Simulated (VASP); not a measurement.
# Hf2Cl5 (Pmmm) in VASP: single point with PBE

Aim: the single point of Hf2Cl5 with PBE.

Program: VASP 6.6.1. These are calculated values, not measurements. Logs are shortened: lines on timing, memory, paths and dates and some standing lists are left out, and cuts for length are marked.

**1. The cell of the first run**

It takes space group Pmmm (No. 47, orthorhombic). The conventional cell has a = 4.742 Å, b = 4.920 Å, c = 8.154 Å, α = 90.00°, β = 90.00°, γ = 90.00°. Hf (site symmetry mmm) has 6 Cl at 2.46 to 2.80 Å within 3.2 Å. Within 3.1 Å of Hf (site symmetry mmm) lie 6 Cl at 2.37 to 2.58 Å. Cl (site symmetry mm2) has 3 Hf at 2.58 to 2.80 Å and 9 Cl at 2.99 to 3.73 Å within 3.8 Å. Cl (site symmetry mmm) has 2 Hf at 2.46 Å within 3.2 Å. Within 3.1 Å of Cl (site symmetry mmm) lie 2 Hf at 2.37 Å. Cl (site symmetry mmm) has 2 Hf at 2.46 Å within 3.2 Å.

The cell was generated, and may not be a known phase.

**2. Single point, PBE**

File INCAR:

```
SYSTEM = Hf2Cl5
  ALGO = Normal
  EDIFF = 1E-6
  ENCUT = 500
  GGA = PE
  GGA_COMPAT = .False.
  ISIF = 2
  ISMEAR = 0
  LASPH = .True.
  LCHARG = .True.
  LELF = .True.
  LREAL = .False.
  LVHAR = .True.
  LWAVE = .False.
  NBANDS = 36
  NELM = 120
  PREC = Accurate
  SIGMA = 0.2
```

File KPOINTS:

```
k-points
0
Gamma
  4 3 2
  0 0 0
```

File POSCAR:

```
Hf2Cl5
1.0
    4.7422632066      0.0000000000      0.0000000000
    0.0000000000      4.9196720257      0.0000000000
    0.0000000000      0.0000000000      8.1540613879
Hf Cl
2 5
Direct
    0.5000000000      0.0000000000      0.5000000000
    0.0000000000      0.0000000000      0.0000000000
    0.0000000000      0.0000000000      0.3168797783
    0.0000000000      0.0000000000      0.6831202217
    0.5000000000      0.5000000000      0.5000000000
    0.5000000000      0.0000000000      0.0000000000
    0.0000000000      0.5000000000      0.0000000000
```

Potentials or basis: VASP PAW PBE potentials, release 64 (Hf_pv, Cl).

Command:

```
> cat potpaw_PBE.64/Hf_pv/POTCAR potpaw_PBE.64/Cl/POTCAR > POTCAR
> mpirun -np 1 vasp_std > vasp.out
```

OUTCAR:

```text
SYSTEM = Hf2Cl5
   EDIFF = 1E-6
   ENCUT = 500
   GGA = PE
   ISIF = 2
   ISMEAR = 0
   LASPH = .True.
   LREAL = .False.
   NELM = 120
   PREC = Accurate

 ion  position               nearest neighbor table
   1  0.500  0.000  0.500-   5 2.46   5 2.46   3 2.80   4 2.80   3 2.80   4 2.80
   2  0.000  0.000  0.000-   6 2.37   6 2.37   7 2.46   7 2.46   3 2.58   4 2.58
   3  0.000  0.000  0.317-   2 2.58   1 2.80   1 2.80
   4  0.000  0.000  0.683-   2 2.58   1 2.80   1 2.80
   5  0.500  0.500  0.500-   1 2.46   1 2.46
   6  0.500  0.000  0.000-   2 2.37   2 2.37
   7  0.000  0.500  0.000-   2 2.46   2 2.46

  LATTYP: Found a simple orthorhombic cell.
 ALAT       =     4.7422632066
 B/A-ratio  =     1.0374101587
 C/A-ratio  =     1.7194451326

  Lattice vectors:

 A1 = (   4.7422632066,   0.0000000000,   0.0000000000)
 A2 = (   0.0000000000,   4.9196720257,   0.0000000000)
 A3 = (   0.0000000000,   0.0000000000,   8.1540613879)

Analysis of symmetry for initial positions (statically):
=====================================================================
 Subroutine PRICEL returns:
 Original cell was already a primitive cell.

 Routine SETGRP: Setting up the symmetry group for a
 simple orthorhombic supercell.

 Subroutine GETGRP returns: Found  8 space group operations
 (whereof  8 operations were pure point group operations)
 out of a pool of  8 trial point group operations.

The static configuration has the point symmetry D_2h.

Analysis of symmetry for dynamics (positions and initial velocities):
=====================================================================
 Subroutine PRICEL returns:
 Original cell was already a primitive cell.

 Routine SETGRP: Setting up the symmetry group for a
 simple orthorhombic supercell.

 Subroutine GETGRP returns: Found  8 space group operations
 (whereof  8 operations were pure point group operations)
 out of a pool of  8 trial point group operations.

The dynamic configuration has the point symmetry D_2h.

 Subroutine INISYM returns: Found  8 space group operations
 (whereof  8 operations are pure point group operations),
 and found     1 'primitive' translations

----------------------------------------------------------------------------------------

                                     Primitive cell

[... 88 lines left out ...]
   LREAL  =      F    real-space projection
   EDIFFG = 0.1E-04   stopping-criterion for IOM
   NSW    =      0    number of steps for IOM
   IBRION =     -1    ionic relax: 0-MD 1-quasi-New 2-CG
   NFREE  =      0    steps in history (QN), initial steepest desc. (CG)
   ISIF   =      2    stress and relaxation
   ISYM   =      2    0-nonsym 1-usesym 2-fastsym
   POTIM  = 0.5000    time-step for ionic-motion
   TEBEG  =    0.0;   TEEND  =   0.0 temperature during run
   PSTRESS=    0.0 pullay stress
   NELECT =      55.0000    total number of electrons
   NUPDOWN=      -1.0000    fix difference up-down
   EMIN   =  10.00;   EMAX   =-10.00  energy-range for DOS
   EFERMI =   0.00;   METHOD = LEGACY
   ISMEAR =     0;   SIGMA  =   0.20  broadening in eV -4-tet -1-fermi 0-gaus
   EFERMI_NEDOS =   21; number of points for ismear=-14 and -15
   IALGO  =     38    algorithm
   IMIX   =      4    mixing-type and parameters
     AMIX     =   0.40;   BMIX     =  1.00
     AMIX_MAG =   1.60;   BMIX_MAG =  1.00
  volume/ion in A,a.u.               =      27.18       183.40
  Fermi-wavevector in a.u.,A,eV,Ry     =   1.082506  2.045640 15.943580  1.171820
  Thomas-Fermi vector in A             =   2.218550
   LORBIT       =      0    0 simple, 1 ext, 2 COOP (PROOUT), +10 PAW based schemes
   GGA     = PE    functional components
   LHFCALC =     F    Hartree Fock is set to
   AEXX    =    0.0000 exact exchange contribution
   IVDW    =     0    specifies the selected vdW correction
   LEPSILON=     F    determine dielectric tensor
   LRPA    =     F    only Hartree local field effects (RPA)
 non-spin polarized calculation
 Gauss-broadening in eV      SIGMA  =   0.20
  energy-cutoff  :      500.00
  volume of cell :      190.24
 maximum number of plane-waves:      4842
 NGX is ok and might be reduce to    36

 number of electron      55.0000014 magnetization

 Free energy of the ion-electron system (eV)
  ---------------------------------------------------
  ext. energy  EPLUGINS =         0.00000000
  ---------------------------------------------------
  free energy    TOTEN  =       -37.23321496 eV

  energy without entropy =      -37.09630398  energy(sigma->0) =      -37.16475947

 E-fermi :   3.9487     XC(G=0):  -8.4268

 val. band max:        3.9363895567   @ k =   0.5000   0.3333   0.0000
 cond. band min:       3.9674026674   @ k =   0.2500   0.3333   0.0000
 fundamental gap:      0.0310131107
 Fermi energy:         3.9486591196

 k-point     1 :       0.0000    0.0000    0.0000
  band No.  band energies     occupation
      1     -28.8140      2.00000
      2     -28.7969      2.00000
      3     -28.7845      2.00000
      4     -28.7477      2.00000
      5     -28.6222      2.00000
      6     -28.5707      2.00000
[... 457 lines left out ...]
     35       7.2775      0.00000
     36       7.6886      0.00000

------------------------ aborting loop because EDIFF is reached ----------------------------------------

  FORCE on cell =-STRESS in cart. coord.  units (eV):
  Direction    XX          YY          ZZ          XY          YZ          ZX
  --------------------------------------------------------------------------------------
  -------------------------------------------------------------------------------------
  Total       -0.5029221     -0.5801575     -0.3201824      0.0000000      0.0000000      0.0000000
  in kB       -4.2356058     -4.8860814     -2.6965732      0.0000000      0.0000000      0.0000000
  external PRESSURE =      -3.9394201 kB  Pullay stress =       0.0000000 kB

 VOLUME and BASIS-vectors are now :
 -----------------------------------------------------------------------------
  energy-cutoff  :      500.00
  volume of cell :      190.24
      direct lattice vectors                 reciprocal lattice vectors
     4.742263207  0.000000000  0.000000000     0.210869780  0.000000000  0.000000000
     0.000000000  4.919672026  0.000000000     0.000000000  0.203265582  0.000000000
     0.000000000  0.000000000  8.154061388     0.000000000  0.000000000  0.122638272

 POSITION                                       TOTAL-FORCE (eV/Angst)
 -----------------------------------------------------------------------------------
      2.37113      0.00000      4.07703         0.000000      0.000000      0.000000
      0.00000      0.00000      0.00000         0.000000      0.000000      0.000000
      0.00000      0.00000      2.58386        -0.000000      0.000000     -0.013536
      0.00000      0.00000      5.57020         0.000000      0.000000      0.013536
      2.37113      2.45984      4.07703         0.000000      0.000000      0.000000
      2.37113      0.00000      0.00000         0.000000      0.000000      0.000000
      0.00000      2.45984      0.00000         0.000000      0.000000      0.000000
 -----------------------------------------------------------------------------------
    total drift:                                0.000000     -0.000000      0.000000

  FREE ENERGIE OF THE ION-ELECTRON SYSTEM (eV)
  ---------------------------------------------------
  free  energy   TOTEN  =       -37.2332149618 eV

  energy  without entropy=      -37.0963039753  energy(sigma->0) =      -37.16475947
```

OSZICAR:

```text
N       E                     dE             d eps       ncg     rms          rms(c)
DAV:   1     0.370012282816E+03    0.37001E+03   -0.25730E+04   896   0.129E+03
DAV:   2    -0.788556446842E+01   -0.37790E+03   -0.36940E+03  1128   0.300E+02
DAV:   3    -0.381910828220E+02   -0.30306E+02   -0.29963E+02  1048   0.770E+01
[... 14 lines left out ...]
DAV:  18    -0.372332420471E+02    0.29281E-04   -0.19844E-05  1080   0.138E-02    0.113E-01
DAV:  19    -0.372332290646E+02    0.12982E-04   -0.80463E-06   784   0.809E-03    0.873E-02
DAV:  20    -0.372332187154E+02    0.10349E-04   -0.11552E-05   932   0.955E-03    0.453E-02
DAV:  21    -0.372332150886E+02    0.36268E-05   -0.77286E-06   824   0.905E-03    0.808E-03
DAV:  22    -0.372332149618E+02    0.12674E-06   -0.81546E-07   500   0.403E-03
   1 F= -.37233215E+02 E0= -.37164759E+02  d E =-.136911E+00
```

stdout:

```text
POSCAR found type information on POSCAR HfCl
 POSCAR found :  2 types and       7 ions
 scaLAPACK will be used
 LDA part: xc-table for (Slater+PW92), standard interpolation
 POSCAR, INCAR and KPOINTS ok, starting setup
 FFT: planning ... GRIDC
 FFT: planning ... GRID_SOFT
 FFT: planning ... GRID
 WAVECAR not read
 entering main loop
```

It took 1.8 min on 1 thread of Intel Xeon (Emerald Rapids), shared host; peak memory 0.29 GiB.

Results:

- Free energy: -37.2332 eV
- Pressure: -0.4 GPa
- Largest force: 0.014 eV/Å
- Band gap on the k mesh: zero (an odd number of electrons rules out a gap without spin polarisation)

Forces in eV/Å, atoms in the order of the input:
```
Hf   0.000  0.000  0.000
Hf   0.000  0.000  0.000
Cl   0.000  0.000 -0.014
Cl   0.000  0.000  0.014
Cl   0.000  0.000  0.000
Cl   0.000  0.000  0.000
Cl   0.000  0.000  0.000
```

Stress tensor (GPa, compression positive):
```
-0.42  0.00  0.00
 0.00 -0.49  0.00
 0.00  0.00 -0.27
```

Caveat: the k points lie up to 0.43 Å⁻¹ apart, too coarse for converged energies and pressures of a metal; spin-orbit coupling is left out, which moves the levels of the heavy elements; an odd number of electrons without spin polarisation forces a metal; a magnetic or distorted state may lie lower.

The gap in the log of VASP goes by the Fermi energy; the results here count the filled bands.